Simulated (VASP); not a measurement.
# Cd3S2 (P-3m1) in VASP: single point with PBE

Aim: the single point of Cd3S2 with PBE.

Everything below comes from runs of VASP 6.6.1. Logs are shortened: lines on timing, memory, paths and dates and some standing lists are left out, and cuts for length are marked.

### 1 The cell of the first run

Symmetry: P-3m1, No. 164, trigonal system. Conventional cell: a = 4.353 Å, b = 4.353 Å, c = 6.773 Å, α = 90.00°, β = 90.00°, γ = 120.00°. Cd (site symmetry -3m) has 6 S at 3.01 Å and 6 Cd at 3.48 Å within 4.0 Å. Cd (site symmetry 3m) has 4 S at 2.62 to 2.71 Å and 6 Cd at 3.19 to 3.48 Å within 3.5 Å. Within 3.5 Å of S (site symmetry 3m) lie 7 Cd at 2.62 to 3.01 Å.

### 2 Single point, PBE

The input, INCAR:

```
SYSTEM = Cd3S2
ALGO     = Normal         ! electronic algorithm
EDIFF    = 1E-6           ! SCF threshold, eV
ENCUT    = 500            ! plane-wave cutoff, eV
GGA      = PE             ! functional
GGA_COMPAT= .FALSE.      
ISIF     = 2              ! what is computed and relaxed
ISMEAR   = 0              ! smearing method
LASPH    = .TRUE.         ! aspherical terms in the spheres
LCHARG   = .TRUE.         ! write CHGCAR
LELF     = .TRUE.         ! ELF
LREAL    = .FALSE.        ! projectors in reciprocal space
LVHAR    = .TRUE.       
LWAVE    = .FALSE.        ! write WAVECAR
NBANDS   = 32             ! bands
NELM     = 120            ! most SCF steps
PREC     = Accurate       ! precision mode
SIGMA    = 0.1            ! smearing width, eV
```

The input, KPOINTS:

```
k-points
0
G
  6 6 4
  0 0 0
```

The input, POSCAR:

```
Cd3S2
1.0
    4.3530504147      0.0000000000      0.0000000000
   -2.1765252073      3.7698522431      0.0000000000
    0.0000000000      0.0000000000      6.7726393508
Cd S
3 2
Direct
    0.0000000000      0.0000000000      0.0000000000
    0.3333333333      0.6666666667      0.6450000000
    0.6666666667      0.3333333333      0.3550000000
    0.3333333333      0.6666666667      0.2450000000
    0.6666666667      0.3333333333      0.7550000000
```

Potentials or basis: VASP PAW PBE potentials, release 64 (Cd, S).

On the command line:

```bash
cat potpaw_PBE.64/Cd/POTCAR potpaw_PBE.64/S/POTCAR > POTCAR
mpirun -np 1 vasp_std > vasp.out
```

OUTCAR:

```text
SYSTEM = Cd3S2
   EDIFF = 1E-6
   ENCUT = 500
   GGA = PE
   ISIF = 2
   ISMEAR = 0
   LASPH = .TRUE.
   LREAL = .FALSE.
   NELM = 120
   PREC = Accurate

 ion  position               nearest neighbor table
   1  0.000  0.000  0.000-   4 3.01   5 3.01   4 3.01   5 3.01   5 3.01   4 3.01   2 3.48   3 3.48
                             2 3.48   3 3.48   2 3.48   3 3.48
   2  0.333  0.667  0.645-   5 2.62   5 2.62   5 2.62   4 2.71   3 3.19   3 3.19   3 3.19   1 3.48
                             1 3.48   1 3.48
   3  0.667  0.333  0.355-   4 2.62   4 2.62   4 2.62   5 2.71   2 3.19   2 3.19   2 3.19   1 3.48
                             1 3.48   1 3.48
   4  0.333  0.667  0.245-   3 2.62   3 2.62   3 2.62   2 2.71   1 3.01   1 3.01   1 3.01
   5  0.667  0.333  0.755-   2 2.62   2 2.62   2 2.62   3 2.71   1 3.01   1 3.01   1 3.01

  LATTYP: Found a hexagonal cell.
 ALAT       =     4.3530504147
 C/A-ratio  =     1.5558375635

  Lattice vectors:

 A1 = (   4.3530504147,   0.0000000000,   0.0000000000)
 A2 = (  -2.1765252073,   3.7698522431,   0.0000000000)
 A3 = (   0.0000000000,   0.0000000000,   6.7726393508)

Analysis of symmetry for initial positions (statically):
=====================================================================
 Subroutine PRICEL returns:
 Original cell was already a primitive cell.

 Routine SETGRP: Setting up the symmetry group for a
 hexagonal supercell.

 Subroutine GETGRP returns: Found 12 space group operations
 (whereof 12 operations were pure point group operations)
 out of a pool of 24 trial point group operations.

The static configuration has the point symmetry D_3d.

Analysis of symmetry for dynamics (positions and initial velocities):
=====================================================================
 Subroutine PRICEL returns:
 Original cell was already a primitive cell.

 Routine SETGRP: Setting up the symmetry group for a
 hexagonal supercell.

 Subroutine GETGRP returns: Found 12 space group operations
 (whereof 12 operations were pure point group operations)
 out of a pool of 24 trial point group operations.

The dynamic configuration has the point symmetry D_3d.

 Subroutine INISYM returns: Found 12 space group operations
 (whereof 12 operations are pure point group operations),
 and found     1 'primitive' translations

----------------------------------------------------------------------------------------

                                     Primitive cell

  volume of cell :     111.1414

  direct lattice vectors                    reciprocal lattice vectors
     4.353050415  0.000000000  0.000000000     0.229723965  0.132631193  0.000000000
    -2.176525207  3.769852243  0.000000000     0.000000000  0.265262386  0.000000000
     0.000000000  0.000000000  6.772639351     0.000000000  0.000000000  0.147652924

  length of vectors
     4.353050415  4.353050415  6.772639351     0.265262386  0.265262386  0.147652924

  position of ions in fractional coordinates (direct lattice)
     0.000000000  0.000000000  0.000000000
     0.333333333  0.666666667  0.645000000
     0.666666667  0.333333333  0.355000000
     0.333333333  0.666666667  0.245000000
     0.666666667  0.333333333  0.755000000

  ion indices of the primitive-cell ions
   primitive index   ion index
                 1           1
                 2           2
                 3           3
                 4           4
                 5           5

----------------------------------------------------------------------------------------

 KPOINTS: k-points

Automatic generation of k-mesh.
 Grid dimensions read from file:
 generate k-points for:    6    6    4

 Generating k-lattice:

  Cartesian coordinates                     Fractional coordinates (reciprocal lattice)
     0.038287327  0.022105199  0.000000000     0.166666667  0.000000000  0.000000000
     0.000000000  0.044210398  0.000000000     0.000000000  0.166666667  0.000000000
     0.000000000  0.000000000  0.036913231     0.000000000  0.000000000  0.250000000

  Length of vectors
     0.044210398  0.044210398  0.036913231

  Shift w.r.t. Gamma in fractional coordinates (k-lattice)
     0.000000000  0.000000000  0.000000000

 Subroutine IBZKPT returns following result:
 ===========================================

 Found     24 irreducible k-points:

 Following reciprocal coordinates:
            Coordinates               Weight
  0.000000  0.000000  0.000000      1.000000
  0.166667  0.000000  0.000000      6.000000
  0.333333  0.000000  0.000000      6.000000
  0.500000  0.000000  0.000000      3.000000
  0.166667  0.166667  0.000000      6.000000
  0.333333  0.166667  0.000000     12.000000
[... 16 lines left out ...]
  0.333333  0.166667  0.500000     12.000000
  0.333333  0.333333  0.500000      2.000000
   k-points           NKPTS =     24   k-points in BZ     NKDIM =     24   number of bands    NBANDS=     32
   number of dos      NEDOS =    301   number of ions     NIONS =      5
   total plane-waves  NPLWV =  51200
   dimension x,y,z NGX =    32 NGY =   32 NGZ =   50
   dimension x,y,z NGXF=    64 NGYF=   64 NGZF=  100
   ions per type =               3   2
   NGX,Y,Z   is equivalent  to a cutoff of  12.22, 12.22, 12.27 a.u.
   NGXF,Y,Z  is equivalent  to a cutoff of  24.44, 24.44, 24.55 a.u.
 SYSTEM =  Cd3S2
   PREC   = accura    normal or accurate (medium, high low for compatibility)
   ISTART =      0    job   : 0-new  1-cont  2-samecut
   ICHARG =      2    charge: 1-file 2-atom 10-const
   ISPIN  =      1    spin polarized calculation?
   LNONCOLLINEAR =      F non collinear calculations
   LSORBIT =      F    spin-orbit coupling
   LASPH  =      T    aspherical Exc in radial PAW
   ENCUT  =  500.0 eV  36.75 Ry    6.06 a.u.   7.94  7.94 12.35*2*pi/ulx,y,z
   NELM   =    120;   NELMIN=  2; NELMDL= -5     # of ELM steps
   EDIFF  = 0.1E-05   stopping-criterion for ELM
   LREAL  =      F    real-space projection
   EDIFFG = 0.1E-04   stopping-criterion for IOM
   NSW    =      0    number of steps for IOM
   IBRION =     -1    ionic relax: 0-MD 1-quasi-New 2-CG
   NFREE  =      0    steps in history (QN), initial steepest desc. (CG)
   ISIF   =      2    stress and relaxation
   ISYM   =      2    0-nonsym 1-usesym 2-fastsym
   POTIM  = 0.5000    time-step for ionic-motion
   TEBEG  =    0.0;   TEEND  =   0.0 temperature during run
   PSTRESS=    0.0 pullay stress
   NELECT =      48.0000    total number of electrons
   NUPDOWN=      -1.0000    fix difference up-down
   EMIN   =  10.00;   EMAX   =-10.00  energy-range for DOS
   EFERMI =   0.00;   METHOD = LEGACY
   ISMEAR =     0;   SIGMA  =   0.10  broadening in eV -4-tet -1-fermi 0-gaus
   EFERMI_NEDOS =   21; number of points for ismear=-14 and -15
   IALGO  =     38    algorithm
   IMIX   =      4    mixing-type and parameters
     AMIX     =   0.40;   BMIX     =  1.00
     AMIX_MAG =   1.60;   BMIX_MAG =  1.00
  volume/ion in A,a.u.               =      22.23       150.00
  Fermi-wavevector in a.u.,A,eV,Ry     =   1.237456  2.338454 20.834580  1.531298
  Thomas-Fermi vector in A             =   2.372023
   LORBIT       =      0    0 simple, 1 ext, 2 COOP (PROOUT), +10 PAW based schemes
   GGA     = PE    functional components
   LHFCALC =     F    Hartree Fock is set to
   AEXX    =    0.0000 exact exchange contribution
   IVDW    =     0    specifies the selected vdW correction
   LEPSILON=     F    determine dielectric tensor
   LRPA    =     F    only Hartree local field effects (RPA)
 non-spin polarized calculation
 Gauss-broadening in eV      SIGMA  =   0.10
  energy-cutoff  :      500.00
  volume of cell :      111.14
 maximum number of plane-waves:      2840
   NGX = 15   NGY = 15   NGZ = 25

 number of electron      48.0000010 magnetization

 Free energy of the ion-electron system (eV)
  ---------------------------------------------------
  ext. energy  EPLUGINS =         0.00000000
  ---------------------------------------------------
  free energy    TOTEN  =       -11.08764448 eV

  energy without entropy =      -11.08185168  energy(sigma->0) =      -11.08474808

 E-fermi :   3.8665     XC(G=0): -10.0812

 val. band max:        3.7489800377   @ k =   0.3333   0.1667   0.2500
 cond. band min:       3.9074103097   @ k =   0.1667   0.0000   0.0000
 fundamental gap:      0.1584302721
 Fermi energy:         3.8664746453

 k-point     1 :       0.0000    0.0000    0.0000
  band No.  band energies     occupation
      1     -10.5273      2.00000
      2     -10.0479      2.00000
      3      -5.9769      2.00000
      4      -5.9769      2.00000
      5      -5.9405      2.00000
      6      -5.9405      2.00000
[... 24 lines left out ...]
     31       8.6503      0.00000
     32       9.9648      0.00000

 k-point     2 :       0.1667    0.0000    0.0000
  band No.  band energies     occupation
      1     -10.4308      2.00000
      2     -10.0232      2.00000
      3      -5.9556      2.00000
      4      -5.9470      2.00000
      5      -5.8788      2.00000
      6      -5.8773      2.00000
[... 24 lines left out ...]
     31       8.7239      0.00000
     32       9.5777      0.00000

 k-point     3 :       0.3333    0.0000    0.0000
  band No.  band energies     occupation
      1     -10.2179      2.00000
      2      -9.9873      2.00000
      3      -5.8502      2.00000
      4      -5.8465      2.00000
      5      -5.7903      2.00000
      6      -5.7488      2.00000
[... 24 lines left out ...]
     31       9.2840      0.00000
     32      10.0867      0.00000

 k-point     4 :       0.5000    0.0000    0.0000
  band No.  band energies     occupation
      1     -10.0786      2.00000
      2      -9.9989      2.00000
      3      -5.8110      2.00000
      4      -5.7993      2.00000
      5      -5.7159      2.00000
      6      -5.6816      2.00000
[... 654 lines left out ...]
     31       8.7925      0.00000
     32      10.1728      0.00000

 k-point    23 :       0.3333    0.1667    0.5000
  band No.  band energies     occupation
      1     -10.0492      2.00000
      2     -10.0065      2.00000
      3      -5.8226      2.00000
      4      -5.8199      2.00000
      5      -5.7266      2.00000
      6      -5.6965      2.00000
[... 24 lines left out ...]
     31       9.1413      0.00000
     32      10.1527      0.00000

 k-point    24 :       0.3333    0.3333    0.5000
  band No.  band energies     occupation
      1      -9.9965      2.00000
      2      -9.9965      2.00000
      3      -5.8190      2.00000
      4      -5.7217      2.00000
      5      -5.7217      2.00000
      6      -5.7090      2.00000
[... 24 lines left out ...]
     31      10.0063      0.00000
     32      10.0094      0.00000

------------------------ aborting loop because EDIFF is reached ----------------------------------------

  FORCE on cell =-STRESS in cart. coord.  units (eV):
  Direction    XX          YY          ZZ          XY          YZ          ZX
  --------------------------------------------------------------------------------------
  -------------------------------------------------------------------------------------
  Total        3.7332591      3.7332591      4.8191377      0.0000000      0.0000000      0.0000000
  in kB       53.8174030     53.8174030     69.4710634      0.0000000      0.0000000      0.0000000
  external PRESSURE =      59.0352898 kB  Pullay stress =       0.0000000 kB

 VOLUME and BASIS-vectors are now :
 -----------------------------------------------------------------------------
  energy-cutoff  :      500.00
  volume of cell :      111.14
      direct lattice vectors                 reciprocal lattice vectors
     4.353050415  0.000000000  0.000000000     0.229723965  0.132631193  0.000000000
    -2.176525207  3.769852243  0.000000000     0.000000000  0.265262386  0.000000000
     0.000000000  0.000000000  6.772639351     0.000000000  0.000000000  0.147652924

 POSITION                                       TOTAL-FORCE (eV/Angst)
 -----------------------------------------------------------------------------------
      0.00000      0.00000      0.00000         0.000000      0.000000      0.000000
     -0.00000      2.51323      4.36835        -0.000000     -0.000000      0.251394
      2.17653      1.25662      2.40429        -0.000000      0.000000     -0.251394
     -0.00000      2.51323      1.65930         0.000000      0.000000      0.090598
      2.17653      1.25662      5.11334         0.000000     -0.000000     -0.090598
 -----------------------------------------------------------------------------------
    total drift:                               -0.000000      0.000000      0.000000

  FREE ENERGIE OF THE ION-ELECTRON SYSTEM (eV)
  ---------------------------------------------------
  free  energy   TOTEN  =       -11.0876444848 eV

  energy  without entropy=      -11.0818516814  energy(sigma->0) =      -11.08474808
```

It took 2.3 min on 1 thread of Intel Xeon 8481C, shared host; peak memory 0.24 GiB.

Results:

- Free energy: -11.0876 eV
- Pressure: 5.9 GPa
- Largest force: 0.251 eV/Å
- Band gap on the k mesh: zero (bands 24 and 25 overlap by 1.55 eV)

Forces on the atoms (eV/Å):
```
Cd   0.000  0.000  0.000
Cd   0.000  0.000  0.251
Cd   0.000  0.000 -0.251
S    0.000  0.000  0.091
S    0.000  0.000 -0.091
```

Stress tensor (GPa, compression positive):
```
5.38 0.00 0.00
0.00 5.38 0.00
0.00 0.00 6.95
```

Caveat: the cell stands under pressure.

The gap in the log of VASP goes by the Fermi energy; the results here count the filled bands.